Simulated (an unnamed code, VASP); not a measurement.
**Co in VASP and in the unnamed code**

```
Co
1.0
     2.47831    0.00000    0.00000
    -1.23915    2.14628    0.00000
     0.00000    0.00000    4.00138
Co
2
Direct
  0.33333 0.66667 0.25000
  0.66667 0.33333 0.75000
```

Alike in both runs: task single point; functional revPBE; k mesh 23 × 23 × 13; occupations fermi-dirac, width 0.05 eV; collinear spin.

```csv
,VASP,unnamed code
version,VASP 6.6.1,unnamed code
potentials or method,"VASP PAW PBE potentials, release 64 (Co)","plane waves (420 eV) with PAW, scalar-relativistic"
plane-wave cutoff (eV),520,420
valence electrons in the cell,18,34
```

|  | VASP | unnamed code | unnamed code less VASP |
| --- | --- | --- | --- |
| pressure (GPa) | 7.9 | 8.7 | +0.82 |
| traceless stress, the component that is largest in VASP (GPa) | 0.36 | 0.44 | +0.077 |
| net moment per atom (μB) | 1.59 | 1.59 | +0.008 |
| size of the moment on the site where the two differ most (μB) | 1.60 | 1.67 | +0.068 |

VASP's potentials were made for PBE, not for revPBE. Site moments also hang on the region over which each program counts them. The functional is the same, so the differences come from potentials, cutoffs and numerics. VASP's potentials hold 18 valence electrons a cell and the unnamed code's 34, so a difference there can come from the potentials and not from the codes.
